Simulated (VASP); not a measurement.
# Te (P3_121) in VASP: further runs

The runs below take Te through single point, with PBE.

Everything below comes from runs of VASP 6.6.1. Logs are shortened: lines on timing, memory, paths and dates and some standing lists are left out, and cuts for length are marked.

## Step 1: The cell of the first run

The structure is trigonal, space group P3_121 (No. 152). Conventional cell: a = 4.530 Å, b = 4.530 Å, c = 5.937 Å, α = 90.00°, β = 90.00°, γ = 120.00°. Within 3.8 Å of Te (site symmetry 2) lie 6 Te at 2.89 to 3.51 Å.

## Step 2: Single point, PBE

File INCAR:

```
PREC     = Accurate       # precision mode
ENCUT    = 500            # plane-wave cutoff, eV
EDIFF    = 1E-6           # SCF threshold, eV
ISMEAR   = 1              # smearing method
SIGMA    = 0.01           # smearing width, eV
LREAL    = False          # projectors in reciprocal space
LASPH    = True           # aspherical terms in the spheres
NELM     = 120            # most SCF steps
ALGO     = Normal         # electronic algorithm
ISIF     = 2              # what is computed and relaxed
LWAVE    = False          # write WAVECAR
LCHARG   = True           # write CHGCAR
GGA      = PE             # functional
LELF     = True           # ELF
LVHAR    = True         
NBANDS   = 16             # bands
GGA_COMPAT= False
```

File KPOINTS:

```
Automatic mesh
0
Gamma
  8 8 6
```

File POSCAR:

```
Te
1.0
    4.5302708278      0.0000000000      0.0000000000
   -2.2651354139      3.9233296229      0.0000000000
    0.0000000000      0.0000000000      5.9374277250
Te
3
Direct
    0.2684005468      1.0000000000      0.3333333333
    0.0000000000      0.2684005468      0.6666666667
    0.7315994532      0.7315994532      0.0000000000
```

Potentials or basis: VASP PAW PBE potentials, release 64 (Te).

Run with:

```console
$ cat potpaw_PBE.64/Te/POTCAR > POTCAR
$ mpirun -np 1 vasp_std > vasp.out
```

OUTCAR:

```text
PREC = Accurate
   ENCUT = 500
   EDIFF = 1E-6
   ISMEAR = 1
   LREAL = False
   LASPH = True
   NELM = 120
   ISIF = 2
   GGA = PE

 ion  position               nearest neighbor table
   1  0.268  0.000  0.333-   3 2.89   2 2.89   3 3.51   3 3.51   2 3.51   2 3.51
   2  0.000  0.268  0.667-   3 2.89   1 2.89   3 3.51   3 3.51   1 3.51   1 3.51
   3  0.732  0.732  0.000-   1 2.89   2 2.89   1 3.51   2 3.51   2 3.51   1 3.51

  LATTYP: Found a hexagonal cell.
 ALAT       =     4.5302708278
 C/A-ratio  =     1.3106120916

  Lattice vectors:

 A1 = (   4.5302708278,   0.0000000000,   0.0000000000)
 A2 = (  -2.2651354139,   3.9233296229,   0.0000000000)
 A3 = (   0.0000000000,   0.0000000000,   5.9374277250)

Analysis of symmetry for initial positions (statically):
=====================================================================
 Subroutine PRICEL returns:
 Original cell was already a primitive cell.

 Routine SETGRP: Setting up the symmetry group for a
 hexagonal supercell.

 Subroutine GETGRP returns: Found  6 space group operations
 (whereof  2 operations were pure point group operations)
 out of a pool of 24 trial point group operations.

The static configuration has the point symmetry C_2 .
 The point group associated with its full space group is D_3 .

Analysis of symmetry for dynamics (positions and initial velocities):
=====================================================================
 Subroutine PRICEL returns:
 Original cell was already a primitive cell.

 Routine SETGRP: Setting up the symmetry group for a
 hexagonal supercell.

 Subroutine GETGRP returns: Found  6 space group operations
 (whereof  2 operations were pure point group operations)
 out of a pool of 24 trial point group operations.

The dynamic configuration has the point symmetry C_2 .
 The point group associated with its full space group is D_3 .

 Subroutine INISYM returns: Found  6 space group operations
 (whereof  2 operations are pure point group operations),
 and found     1 'primitive' translations

----------------------------------------------------------------------------------------

                                     Primitive cell

  volume of cell :     105.5303

  direct lattice vectors                    reciprocal lattice vectors
     4.530270828  0.000000000  0.000000000     0.220737355  0.127442771  0.000000000
    -2.265135414  3.923329623  0.000000000     0.000000000  0.254885543  0.000000000
     0.000000000  0.000000000  5.937427725     0.000000000  0.000000000  0.168423103

  length of vectors
     4.530270828  4.530270828  5.937427725     0.254885543  0.254885543  0.168423103

  position of ions in fractional coordinates (direct lattice)
     0.268400547  0.000000000  0.333333333
     0.000000000  0.268400547  0.666666667
     0.731599453  0.731599453  0.000000000

  ion indices of the primitive-cell ions
   primitive index   ion index
                 1           1
                 2           2
                 3           3

----------------------------------------------------------------------------------------

 KPOINTS: Automatic mesh

Automatic generation of k-mesh.
 Grid dimensions read from file:
 generate k-points for:    8    8    6

 Generating k-lattice:

  Cartesian coordinates                     Fractional coordinates (reciprocal lattice)
     0.027592169  0.015930346  0.000000000     0.125000000  0.000000000  0.000000000
     0.000000000  0.031860693  0.000000000     0.000000000  0.125000000  0.000000000
     0.000000000  0.000000000  0.028070517     0.000000000  0.000000000  0.166666667

  Length of vectors
     0.031860693  0.031860693  0.028070517

  Shift w.r.t. Gamma in fractional coordinates (k-lattice)
     0.000000000  0.000000000  0.000000000

 Subroutine IBZKPT returns following result:
 ===========================================

 Found     50 irreducible k-points:

 Following reciprocal coordinates:
            Coordinates               Weight
  0.000000  0.000000  0.000000      1.000000
  0.125000 -0.000000  0.000000      6.000000
  0.250000 -0.000000  0.000000      6.000000
  0.375000 -0.000000  0.000000      6.000000
  0.500000 -0.000000  0.000000      3.000000
  0.125000  0.125000  0.000000      6.000000
[... 16 lines left out ...]
 -0.125000  0.500000  0.166667     12.000000
  0.250000  0.250000  0.166667     12.000000
 [... further k-points ...]
   k-points           NKPTS =     50   k-points in BZ     NKDIM =     50   number of bands    NBANDS=     16
   number of dos      NEDOS =    301   number of ions     NIONS =      3
   total plane-waves  NPLWV =  62208
   dimension x,y,z NGX =    36 NGY =   36 NGZ =   48
   dimension x,y,z NGXF=    72 NGYF=   72 NGZF=   96
   ions per type =               3
   NGX,Y,Z   is equivalent  to a cutoff of  13.21, 13.21, 13.44 a.u.
   NGXF,Y,Z  is equivalent  to a cutoff of  26.42, 26.42, 26.88 a.u.
 SYSTEM =  unknown system
   PREC   = accura    normal or accurate (medium, high low for compatibility)
   ISTART =      0    job   : 0-new  1-cont  2-samecut
   ICHARG =      2    charge: 1-file 2-atom 10-const
   ISPIN  =      1    spin polarized calculation?
   LNONCOLLINEAR =      F non collinear calculations
   LSORBIT =      F    spin-orbit coupling
   LASPH  =      T    aspherical Exc in radial PAW
   ENCUT  =  500.0 eV  36.75 Ry    6.06 a.u.   8.26  8.26 10.83*2*pi/ulx,y,z
   NELM   =    120;   NELMIN=  2; NELMDL= -5     # of ELM steps
   EDIFF  = 0.1E-05   stopping-criterion for ELM
   LREAL  =      F    real-space projection
   EDIFFG = 0.1E-04   stopping-criterion for IOM
   NSW    =      0    number of steps for IOM
   IBRION =     -1    ionic relax: 0-MD 1-quasi-New 2-CG
   NFREE  =      0    steps in history (QN), initial steepest desc. (CG)
   ISIF   =      2    stress and relaxation
   ISYM   =      2    0-nonsym 1-usesym 2-fastsym
   POTIM  = 0.5000    time-step for ionic-motion
   TEBEG  =    0.0;   TEEND  =   0.0 temperature during run
   PSTRESS=    0.0 pullay stress
   NELECT =      18.0000    total number of electrons
   NUPDOWN=      -1.0000    fix difference up-down
   EMIN   =  10.00;   EMAX   =-10.00  energy-range for DOS
   EFERMI =   0.00;   METHOD = LEGACY
   ISMEAR =     1;   SIGMA  =   0.01  broadening in eV -4-tet -1-fermi 0-gaus
   EFERMI_NEDOS =   21; number of points for ismear=-14 and -15
   IALGO  =     38    algorithm
   IMIX   =      4    mixing-type and parameters
     AMIX     =   0.40;   BMIX     =  1.00
     AMIX_MAG =   1.60;   BMIX_MAG =  1.00
  volume/ion in A,a.u.               =      35.18       237.38
  Fermi-wavevector in a.u.,A,eV,Ry     =   0.907904  1.715690 11.215140  0.824290
  Thomas-Fermi vector in A             =   2.031767
   LORBIT       =      0    0 simple, 1 ext, 2 COOP (PROOUT), +10 PAW based schemes
   GGA     = PE    functional components
   LHFCALC =     F    Hartree Fock is set to
   AEXX    =    0.0000 exact exchange contribution
   IVDW    =     0    specifies the selected vdW correction
   LEPSILON=     F    determine dielectric tensor
   LRPA    =     F    only Hartree local field effects (RPA)
 non-spin polarized calculation
 Methfessel and Paxton  Order N= 1 SIGMA  =   0.01
  energy-cutoff  :      500.00
  volume of cell :      105.53
 maximum number of plane-waves:      2696
 NGX is ok and might be reduce to    36

 number of electron      17.9999999 magnetization

 Free energy of the ion-electron system (eV)
  ---------------------------------------------------
  ext. energy  EPLUGINS =         0.00000000
  ---------------------------------------------------
  free energy    TOTEN  =        -9.43175439 eV

  energy without entropy =       -9.43176345  energy(sigma->0) =       -9.43175741

 E-fermi :   5.5065     XC(G=0):  -8.9103

 val. band max:        5.4980319491   @ k =   0.3750   0.2500   0.5000
 cond. band min:       5.9594991539   @ k =   0.0000   0.0000   0.5000
 fundamental gap:      0.4614672048
 Fermi energy:         5.5064507713

 k-point     1 :       0.0000    0.0000    0.0000
  band No.  band energies     occupation
      1      -7.8632      2.00000
      2      -4.6934      2.00000
      3      -4.6934      2.00000
      4       2.5086      2.00000
      5       2.7781      2.00000
      6       2.7781      2.00000
[... 8 lines left out ...]
     15      11.3861      0.00000
     16      11.8186      0.00000

 k-point     2 :       0.1250   -0.0000    0.0000
  band No.  band energies     occupation
      1      -7.7647      2.00000
      2      -4.7321      2.00000
      3      -4.6724      2.00000
      4       1.8382      2.00000
      5       2.3306      2.00000
      6       2.5921      2.00000
[... 8 lines left out ...]
     15      11.5986      0.00000
     16      11.8968      0.00000

 k-point     3 :       0.2500   -0.0000    0.0000
  band No.  band energies     occupation
      1      -7.4880      2.00000
      2      -4.8952      2.00000
      3      -4.6161      2.00000
      4       1.1055      2.00000
      5       1.7627      2.00000
      6       2.2191      2.00000
[... 8 lines left out ...]
     15      11.9443      0.00000
     16      12.6616      0.00000

 k-point     4 :       0.3750   -0.0000    0.0000
  band No.  band energies     occupation
      1      -7.1137      2.00000
      2      -5.2058      2.00000
      3      -4.5529      2.00000
      4       0.8683      2.00000
      5       1.3773      2.00000
      6       1.9706      2.00000
[... 8 lines left out ...]
     15      12.9168      0.00000
     16      13.7295      0.00000
[... 324 lines left out ...]
 k-point    22 :       0.3750    0.1250    0.1667
  band No.  band energies     occupation
      1      -6.8472      2.00000
      2      -5.4347      2.00000
      3      -4.6005      2.00000
      4       0.9122      2.00000
      5       1.1569      2.00000
      6       2.1374      2.00000
[... 8 lines left out ...]
     15      12.9279      0.00000
     16      13.3534      0.00000

 k-point    23 :      -0.1250    0.5000    0.1667
  band No.  band energies     occupation
      1      -6.8323      2.00000
      2      -5.5338      2.00000
      3      -4.4775      2.00000
      4       0.6315      2.00000
      5       1.1458      2.00000
      6       2.0298      2.00000
[... 8 lines left out ...]
     15      13.0479      0.00000
     16      14.0889      0.00000

 k-point    24 :       0.2500    0.2500    0.1667
  band No.  band energies     occupation
      1      -6.8549      2.00000
      2      -5.4249      2.00000
      3      -4.5890      2.00000
      4       0.7053      2.00000
      5       1.3290      2.00000
      6       2.1971      2.00000
[... 8 lines left out ...]
     15      13.0528      0.00000
     16      13.4678      0.00000

 [... further k-points ...]

------------------------ aborting loop because EDIFF is reached ----------------------------------------

  FORCE on cell =-STRESS in cart. coord.  units (eV):
  Direction    XX          YY          ZZ          XY          YZ          ZX
  --------------------------------------------------------------------------------------
  -------------------------------------------------------------------------------------
  Total       -0.0436196     -0.0436196      0.0435707      0.0000000      0.0000000      0.0000000
  in kB       -0.6622399     -0.6622399      0.6614969      0.0000000      0.0000000      0.0000000
  external PRESSURE =      -0.2209943 kB  Pullay stress =       0.0000000 kB

 VOLUME and BASIS-vectors are now :
 -----------------------------------------------------------------------------
  energy-cutoff  :      500.00
  volume of cell :      105.53
      direct lattice vectors                 reciprocal lattice vectors
     4.530270828  0.000000000  0.000000000     0.220737355  0.127442771  0.000000000
    -2.265135414  3.923329623  0.000000000     0.000000000  0.254885543  0.000000000
     0.000000000  0.000000000  5.937427725     0.000000000  0.000000000  0.168423103

 POSITION                                       TOTAL-FORCE (eV/Angst)
 -----------------------------------------------------------------------------------
      1.21593      0.00000      1.97914        -0.002760      0.000000     -0.000000
     -0.60796      1.05302      3.95829         0.001380     -0.002390      0.000000
      1.65717      2.87031      0.00000         0.001380      0.002390      0.000000
 -----------------------------------------------------------------------------------
    total drift:                                0.000000     -0.000000      0.000000

  FREE ENERGIE OF THE ION-ELECTRON SYSTEM (eV)
  ---------------------------------------------------
  free  energy   TOTEN  =        -9.4317543864 eV

  energy  without entropy=       -9.4317634456  energy(sigma->0) =       -9.43175741
```

Wall time 97 s (1 thread of Intel Xeon (Emerald Rapids), shared host); peak memory 0.26 GiB.

What came out:

```yaml
Free_energy: -9.4318 eV
Pressure: 0.0 GPa
Band_gap_on_the_k_mesh: 0.46 eV (least direct gap 0.58 eV)
```

Forces on the atoms (eV/Å):
```
Te  -0.003  0.000  0.000
Te   0.001 -0.002  0.000
Te   0.001  0.002  0.000
```

Caveat: spin-orbit coupling is left out, which moves the levels of the heavy elements. A k mesh can miss the band edges.

## Step 3: Single point, PBE

File INCAR:

```
SYSTEM = Te
ALGO = Normal
EDIFF = 1E-6
ENCUT = 500
GGA = PE
GGA_COMPAT = .FALSE.
ISIF = 2
ISMEAR = 0
LASPH = .TRUE.
LCHARG = .FALSE.
LREAL = .FALSE.
LWAVE = .FALSE.
NBANDS = 16
NELM = 120
PREC = Accurate
SIGMA = 1.0
```

File KPOINTS:

```
k-points
0
G
  8 8 6
  0 0 0
```

POSCAR is that of step 2.

Potentials or basis: VASP PAW PBE potentials, release 64 (Te).

Run with:

```console
$ cat potpaw_PBE.64/Te/POTCAR > POTCAR
$ mpirun -np 1 vasp_std > vasp.out
```

It took 89 s on 1 thread of Intel Xeon 8481C, shared host; peak memory 0.26 GiB.

The run converged. Its results:

- Free energy: -9.6574 eV
- Pressure: 0.6 GPa
- Largest force: 0.278 eV/Å
- Band gap on the k mesh: 0.47 eV (least direct gap 0.59 eV)

Forces in eV/Å, atoms in the order of the input:
```
Te   0.278  0.000  0.000
Te  -0.139  0.241  0.000
Te  -0.139 -0.241  0.000
```

Stress tensor (GPa, compression positive):
```
0.52 0.00 0.00
0.00 0.52 0.00
0.00 0.00 0.92
```

Levels at points of the mesh, in eV from the valence-band top:
```csv
k point,band 7,band 8,band 9,band 10,band 11,band 12
"(0.00, 0.00, 0.00)",-1.62,-1.62,-0.81,1.02,1.02,1.54
"(0.50, 0.00, 0.00)",-3.31,-0.97,-0.78,0.88,0.93,3.10
"(0.00, 0.00, 0.50)",-1.27,-1.02,-1.02,0.47,0.47,0.51
"(0.50, 0.00, 0.50)",-2.33,-1.99,-0.13,0.84,1.96,2.49
```

Caveat: so wide a smearing shifts energies and pressures; spin-orbit coupling is left out, which moves the levels of the heavy elements. A k mesh can miss the band edges.

(Part 1 of 2 ends here.)
